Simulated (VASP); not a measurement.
Input of a VASP 6.6.1 run:

File INCAR:

```
ALGO = Fast
EDIFF = 1E-6
ENCUT = 520
GGA = PS
ISIF = 2
ISMEAR = 0
KPAR = 4
LASPH = True
LCHARG = False
LREAL = False
LWAVE = False
NBANDS = 44
NELM = 60
PREC = Accurate
SIGMA = 0.15
```

KPOINTS

```
k-points
0
Gamma
  12 12 4
```

The input POSCAR:

```
Ge2Sb2Te5
1.0
    4.2017340711      0.0000000000      0.0000000000
   -2.1008670355      3.6388084455      0.0000000000
    0.0000000000      0.0000000000     17.1060849616
Ge Sb Te
2 2 5
Direct
    0.0000000000      0.0000000000      0.3381076066
    0.0000000000      0.0000000000      0.6618923934
    0.3392832577      0.6666666667      0.1166940745
    0.6726165910      0.3333333333      0.8833059255
    0.0000000000      0.0000000000      0.0000000000
    0.3333333333      0.6666666667      0.7810582628
    0.6666666667      0.3333333333      0.2189417372
    0.3333333333      0.6666666667      0.4206821731
    0.6666666667      0.3333333333      0.5793178269
```

Potentials or basis: VASP PAW PBE potentials, release 64 (Ge_d, Sb, Te).

The run is started by

```console
$ cat potpaw_PBE.64/Ge_d/POTCAR potpaw_PBE.64/Sb/POTCAR potpaw_PBE.64/Te/POTCAR > POTCAR
$ mpirun -np 4 vasp_std > vasp.out
```

What does it give for the pressure?

0.1 GPa.

Estimate the band gap on the k mesh.

zero (bands 34 and 35 overlap by 0.04 eV).

Estimate the largest force.

0.072 eV/Å.

Forces on the atoms (eV/Å):
```
Ge   0.009  0.000 -0.019
Ge   0.009  0.000  0.019
Sb  -0.064  0.001 -0.033
Sb  -0.064 -0.001  0.033
Te   0.041  0.000  0.000
Te   0.050  0.001 -0.034
Te   0.050 -0.001  0.034
Te  -0.016  0.000  0.021
Te  -0.016  0.000 -0.021
```

Caveat: the cell differs from its parent crystal (all Sb atoms moved +0.025 Å, as atom 3 along Cartesian [1 0 0]); the PAW data sets were made with another functional, which shifts forces and pressure a little; spin-orbit coupling is left out, which moves the levels of the heavy elements.

The PBEsol single point behind this (9 atoms in its input) took 16 min of wall time on 4 MPI ranks of virtual AMD Turin. The host was shared with other jobs.
